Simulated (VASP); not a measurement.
A run of VASP 6.6.1:

The input INCAR:

```
ALGO = Normal
EDIFF = 1E-6
ENCUT = 420
GGA = PE
GGA_COMPAT = F
ISIF = 2
ISMEAR = -1
LASPH = T
LCHARG = F
LREAL = Auto
LWAVE = F
NBANDS = 82
NELECT = 121.0
NELM = 120
PREC = Accurate
SIGMA = 0.01
```

KPOINTS

```
Automatic mesh
0
Gamma
  1 1 1
  0.25 0.25 0.25
```

File POSCAR:

```
B16As15
1.0
   -4.8093417967      4.8093417967     -4.8093417967
    4.8093417967      4.8093417967      4.8093417967
    4.8093417967     -4.8093417967     -4.8093417967
B As
16 15
Direct
    0.0004263017     -0.0027681931      0.7501309700
   -0.0037858314      0.2475054826      0.4986513476
    0.0006010140      0.4987327903      0.2484504867
    0.0394806946      0.7893560536      0.0405078834
    0.2505665993      0.0003688450      0.5032793887
    0.2509953426      0.2519616266      0.2519295694
    0.2476017655      0.4987908224      0.0017696748
    0.2476801435      0.7503104723      0.7501976516
    0.5022008638      0.0002625354      0.2517704614
    0.4976336940      0.2473525681     -0.0027291499
    0.4589927927      0.4987725896      0.7501743184
    0.4975932675      0.7458632395      0.4986829417
    0.7490578922     -0.0027039021      0.0017642235
    0.7491634699      0.2083921917      0.7501073464
    0.7492355715      0.4989541133      0.4599297497
    0.7492112960      0.7503135802      0.2485509748
   -0.0023322727      0.0001889709     -0.0011912497
    0.0019661315      0.2502404927      0.7502267580
    0.0019080809      0.4988926737      0.5015814194
   -0.0021984411      0.7474452423      0.2515372486
    0.2490728459     -0.0012188479      0.7501893296
    0.2478514247      0.2459387330      0.4974396097
    0.2490659194      0.4986428093      0.2501914379
    0.2505860755      0.7475343590     -0.0011006077
    0.4963253556     -0.0026788154      0.4974133767
    0.4964637771      0.2460117023      0.2486123693
    0.5004358585      0.4989417570      0.0029747565
    0.5003877551      0.7514765707      0.7501502317
    0.7492186951     -0.0011892689      0.2502778964
    0.7490893226      0.2500898662      0.0028792571
    0.7491118131      0.7515265301      0.5015679020
```

Potentials or basis: VASP PAW PBE potentials, release 64 (B, As).

Run with:

```bash
$ cat potpaw_PBE.64/B/POTCAR potpaw_PBE.64/As/POTCAR > POTCAR
$ mpirun -np 1 vasp_std > vasp.out
```

Hardware: 1 thread of Intel Xeon 8481C, on a shared host.

Problem. Estimate the wall time of this run.

Solution. Run time: 91 s on 1 thread of Intel Xeon 8481C, with other jobs on the host, peak memory 0.39 GiB. Counts: scf iterations 14, k points 1.
